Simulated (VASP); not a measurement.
**C: single point with PBE**

The system is C.

```
CELL_PARAMETERS angstrom
2.43733 0.00000 0.00000
-1.21866 2.11079 0.00000
0.00000 0.00000 31.57053
ATOMIC_POSITIONS crystal
C 0.66667 0.33333 0.98058
C 0.66667 0.33333 0.47523
C 0.66667 0.33333 0.75610
C 0.66667 0.33333 0.25075
C 0.00000 0.00000 0.61567
C 0.33333 0.66667 0.25610
C 0.00000 0.00000 0.11567
C 0.66667 0.33333 0.61567
C 0.33333 0.66667 0.75075
C 0.33333 0.66667 0.11567
C 0.33333 0.66667 0.48058
C 0.33333 0.66667 0.97523
```

This cell differs from its parent crystal: atoms shifted along a free coordinate.

```yaml
Program: VASP 6.6.1
Task: single point
Functional: PBE
Potentials_or_basis: VASP PAW PBE potentials, release 64 (C)
Cutoff: 600 eV
k_mesh: 18 × 18 × 2
Occupations: gaussian, width 0.15 eV
Spin: no spin polarisation
```

```json
{"Pressure": "5.8 GPa", "Largest force": "2.833 eV/Å", "Band gap on the k mesh": "zero (filled and empty bands touch)"}
```

Forces in eV/Å, atoms in the order of the input:
```
C    0.000  0.000 -2.833
C    0.000  0.000  2.833
C    0.000  0.000 -2.833
C    0.000  0.000  2.833
C    0.000  0.000  0.000
C    0.000  0.000 -2.833
C    0.000  0.000  0.000
C    0.000  0.000  0.000
C    0.000  0.000  2.833
C    0.000  0.000  0.000
C    0.000  0.000 -2.833
C    0.000  0.000  2.833
```

Stress tensor (GPa, compression positive):
```
 9.73  0.00  0.00
 0.00  9.73  0.00
 0.00  0.00 -2.11
```

Levels at points of the mesh, in eV from the Fermi level:
| k point | band 20 | band 21 | band 22 | band 23 | band 24 | band 25 | band 26 | band 27 | band 28 | band 29 |
| --- | --- | --- | --- | --- | --- | --- | --- | --- | --- | --- |
| (0.00, 0.00, 0.00) | -2.72 | -2.72 | -2.72 | -2.72 | -2.72 | 2.69 | 2.92 | 3.11 | 3.91 | 3.95 |
| (0.50, 0.00, 0.00) | -2.43 | -2.35 | -2.35 | -2.34 | -2.34 | 1.51 | 1.51 | 1.55 | 1.55 | 1.76 |
| (0.00, 0.00, 0.50) | -2.72 | -2.72 | -2.72 | -2.72 | -2.72 | 2.76 | 2.76 | 3.42 | 3.42 | 4.55 |
| (0.50, 0.00, 0.50) | -2.43 | -2.35 | -2.35 | -2.34 | -2.34 | 1.51 | 1.51 | 1.55 | 1.55 | 1.76 |

Wall time 14 min on 1 thread of Oxide Virtual Turin-like Processor (shared host), peak memory 0.49 GiB.

Caveat: the cell differs from its parent crystal (atoms shifted along a free coordinate); the stress differs along the axes, from -2 to 10 GPa; this functional lacks dispersion, which binds layers or chains, so the pressure and a relaxed spacing across them are unreliable; forces of over 1 eV/Å act on the atoms, so gaps and moduli don't describe the material at rest.
